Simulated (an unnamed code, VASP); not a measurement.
## SnTe: VASP beside the unnamed code

```xyz
2
Lattice="0.0000 3.6111 3.6111 3.6111 0.0000 3.6111 3.6111 3.6111 0.0000" Properties=species:S:1:pos:R:3 pbc="T T T"
Te    1.8056    1.8056    1.8056
Sn    0.0000    0.0000    0.0000
```

Alike in both runs: task relaxation of cell and atoms; functional r2SCAN; dispersion D3(BJ); k mesh 7 × 7 × 7; occupations fermi-dirac, width 0.05 eV; no spin polarisation.

```csv
,VASP,unnamed code
version,VASP 6.6.1,unnamed code
potentials or method,"VASP PAW PBE potentials, release 64 (Te, Sn_d)",unnamed-code PAW
plane-wave cutoff (eV),600,500
valence electrons in the cell,20,30
```

```tsv
	VASP	unnamed code	unnamed code less VASP
gap on the k mesh at the Fermi level, each at its own relaxed structure (eV)	0.31	0.31	+0.003
relaxed volume (Å³/atom)	45.41	45.41	+0.006
relaxed length of the cell vector where the two differ most in proportion (Å)	5.045	5.046	+0.0002
```

VASP's potentials were made for PBE, not for r2SCAN. VASP's potentials hold 20 valence electrons a cell and the unnamed code's 30, so a difference there can come from the potentials and not from the codes.

Spin-orbit coupling is off throughout. Noted on the unnamed code's run: odd divisions of the mesh miss points on the zone boundary, where band edges often lie, so the gap on the mesh can be too wide; the plane-wave basis is chosen anew once the cell has moved, so the energies of steps on either side of that aren't comparable.

Run times:

|  | VASP | unnamed code |
| --- | --- | --- |
| wall time | not given | 17 s |
| run on | 1 core | 2 threads |
| processor | Intel Xeon Platinum 8488C (Sapphire Rapids) | Intel Xeon Platinum 8488C (Sapphire Rapids) |
| launch command | `mpirun -np 1 vasp_std > vasp.out` | `dft run input.yaml --threads 2 --pin off --max-ram 5632MiB --backend cpu --events-out ev --progress --plain --runs-dir out` |

Each run was timed once on a shared host, so it is rough. The unnamed code's time covers its whole relaxation, of 4 steps. The unnamed code was a development build. These times show the scale of the cost.
